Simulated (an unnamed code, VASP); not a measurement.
## Two plane-wave programs on Ta

```xyz
8
Lattice="2.8744 0.0000 0.0000 0.0000 4.6939 0.0000 0.0000 0.0000 24.4850" Properties=species:S:1:pos:R:3 pbc="T T T"
Ta    0.9581    2.3469    7.5000
Ta    1.9163    0.0000    8.8550
Ta    0.0000    2.3469   10.2100
Ta    0.9581    0.0000   11.5650
Ta    1.9163    2.3469   12.9200
Ta    0.0000    0.0000   14.2750
Ta    0.9581    2.3469   15.6300
Ta    1.9163    0.0000   16.9850
```

Alike in both runs: task single point; functional PBE; k mesh 12 × 8 × 1; occupations fermi-dirac, width 0.025 eV; no spin polarisation.

|  | VASP | unnamed code |
| --- | --- | --- |
| version | VASP 6.6.1 | unnamed code |
| potentials or method | VASP PAW PBE potentials, release 64 (Ta_pv) | scalar-relativistic, plane waves, PAW |
| plane-wave cutoff (eV) | 520 | 420 |
| valence electrons in the cell | 88 | 104 |

```tsv
	VASP	unnamed code	unnamed code less VASP
gap on the k mesh at the Fermi level (eV)	none	none	-
rms of the force components (eV/Å)	0.476	0.475	-0.0014
```

Atom by atom the forces differ by 0.003 eV/Å (rms over components). A gap of «none» marks a metal or a gap that the smearing closes. With one functional, cell and mesh, what is left measures potentials, basis and numerics. VASP's potentials hold 88 valence electrons a cell and the unnamed code's 104, so a difference there can come from the potentials and not from the codes.

Spin-orbit coupling is off throughout.

How long it took:

|  | VASP | unnamed code |
| --- | --- | --- |
| wall time | not given | 13 s |
| run on | 1 core | 4 threads |
| processor | Intel Xeon Platinum 8259CL (Skylake/Cascade Lake) | Intel Xeon Platinum 8375C (Ice Lake) |
| launch command | `mpirun -np 1 vasp_std > vasp.out` | `dft run input.yaml --threads 4 --pin off --max-ram 9216MiB --backend cpu --events-out ev --progress --plain --runs-dir out` |

Each time is that of a single run on a host shared with other jobs, which can slow it. A run may also have computed things that aren't shown. The unnamed code was a development build. These times show the scale of the cost.
